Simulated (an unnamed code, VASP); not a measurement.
Two plane-wave programs on Si2Ge

```
Si Ge
1.0
    -1.96355    5.89356    2.77949
     1.96355   -5.89356    2.77949
     1.96355    5.89356   -2.77949
Si Ge
4 2
Direct
  0.20887 0.12889 0.07998
  0.79113 0.87111 0.92002
  0.54890 0.12889 0.42002
  0.45110 0.87111 0.57998
  0.13330 0.88330 0.25000
  0.86670 0.11670 0.75000
```

Alike in both runs: task single point; functional PBE; k mesh 12 × 12 × 12; occupations gaussian, width 0.02 eV; no spin polarisation.

```csv
,VASP,unnamed code
version,VASP 6.6.1,unnamed code
potentials or method,"VASP PAW PBE potentials, release 64 (Si, Ge_d)","scalar-relativistic, plane waves, PAW"
plane-wave cutoff (eV),520,420
valence electrons in the cell,44,44
```

VASP gave:

| Quantity | Value |
| --- | --- |
| gap on the k mesh at the Fermi level (eV) | 0.50 |
| least direct gap on the mesh (eV) | 0.97 |

Task: Which values does the unnamed code return?

Result: gap on the k mesh at the Fermi level (eV): 0.49; least direct gap on the mesh (eV): 0.96.

With one functional, cell and mesh, what is left measures potentials, basis and numerics.

Cost of the runs:

|  | VASP | unnamed code |
| --- | --- | --- |
| wall time | not given | 35 s |
| run on | 1 core | 1 thread |
| processor | virtual AMD Turin | Intel Xeon 6975P-C (Granite Rapids) |
| launch command | `mpirun -np 1 vasp_std > vasp.out` | `dft run input.yaml --threads 1 --pin off --max-ram 2560MiB --backend cpu --events-out ev --progress --plain --runs-dir out` |

Each run was timed once on a shared host, so it is rough. A time includes anything else that the run computed. The unnamed code was a development build. These times show the scale of the cost.
